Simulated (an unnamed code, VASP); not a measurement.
## InBi in VASP and in the unnamed code

```
In Bi
1.0
     0.00000    3.38354    3.38354
     3.38354    0.00000    3.38354
     3.38354    3.38354    0.00000
In Bi
1 1
Cartesian
  -0.2538 -0.2538 -0.2538
  5.3291 5.3291 5.3291
```

Change from the starting cell: shortest bond scaled by 0.7, LAPW.

Alike in both runs: task single point; functional PBEsol; k mesh 8 × 8 × 8; occupations fermi-dirac, width 0.05 eV; no spin polarisation.

|  | VASP | unnamed code |
| --- | --- | --- |
| version | VASP 6.6.1 | unnamed code |
| potentials or method | VASP PAW PBE potentials, release 64 (In_d, Bi_d), cutoff 520 eV | all-electron LAPW, scalar-relativistic |

The unnamed code gave:

```
pressure (GPa)                                                : 24.8
traceless stress, the component that is largest in VASP (GPa) : 28.30
rms of the force components (eV/Å)                            : 12.238
```

Estimate VASP's values.

pressure (GPa): 24.9; traceless stress, the component that is largest in VASP (GPa): 28.45; rms of the force components (eV/Å): 12.294.

VASP's potentials were made for PBE, not for PBEsol. Atom by atom the forces differ by 0.056 eV/Å (rms over components). The unnamed code ran all-electron here, and VASP with PAW potentials.

Neither program's run includes spin-orbit coupling.

How long it took:

|  | VASP | unnamed code |
| --- | --- | --- |
| wall time | not given | 149 s |
| run on | 1 core | 1 thread |
| processor | AMD EPYC 9R45 (Zen 5) | Intel Xeon 6975P-C (Granite Rapids) |
| launch command | `mpirun -np 1 vasp_std > vasp.out` | `dft run input.yaml --threads 1 --pin off --max-ram 2048MiB --backend cpu --events-out ev --progress --plain --runs-dir out` |

Each time is that of a single run on a shared host, so it is rough. A run may also have computed things that aren't shown. The unnamed code was a development build. These times show the scale of the cost.
